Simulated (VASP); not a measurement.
# Fe: single point with LDA

Crystal: Fe.

```
Fe
1.0
     2.18313    0.00000    0.00000
     0.00000    2.18313    0.00000
     0.00000    0.00000    2.18313
Fe
1
Direct
  0.00000 0.00000 0.00000
```

This isn't the form of Fe at room conditions, which is bcc.

* Program: VASP 6.6.1
* Task: single point
* Functional: LDA
* Potentials or basis: VASP PAW LDA potentials, release 64 (Fe_sv)
* Cutoff: 690 eV
* k mesh: 16 × 16 × 16
* Occupations: fermi-dirac, width 0.1 eV
* Spin: no spin polarisation
* Dipole correction: no
* Further INCAR settings: ALGO = Normal; EDIFF = 1e-06; NBANDS = 14

The pressure is 10.2 GPa. The band gap on the k mesh is zero (bands 8 and 9 overlap by 3.38 eV).

Levels at points of the mesh, in eV from the Fermi level:
```tsv
k point	band 4	band 5	band 6	band 7	band 8	band 9	band 10	band 11	band 12	band 13
(0.00, 0.00, 0.00)	-52.45	-8.93	-4.45	-4.45	1.16	1.16	1.16	21.90	21.90	21.90
(0.50, 0.00, 0.00)	-52.37	-4.31	-3.70	-1.41	-0.75	-0.75	1.33	6.68	24.54	29.07
(0.50, 0.50, 0.00)	-52.29	-5.75	-2.94	-0.35	-0.35	2.47	6.29	6.29	13.39	16.41
(0.50, 0.50, 0.50)	-53.14	-4.14	-4.14	-4.14	2.57	2.57	13.03	14.92	14.92	14.92
```

It took 18 s on 1 thread of AMD EPYC 7R13 Processor (Zen 3), on a shared host, peak memory 0.11 GiB.

Caveat: the cell stands under pressure; the run has no spin polarisation. Spin polarisation is off, so any magnetic state and its effect on volume and gap are missing.
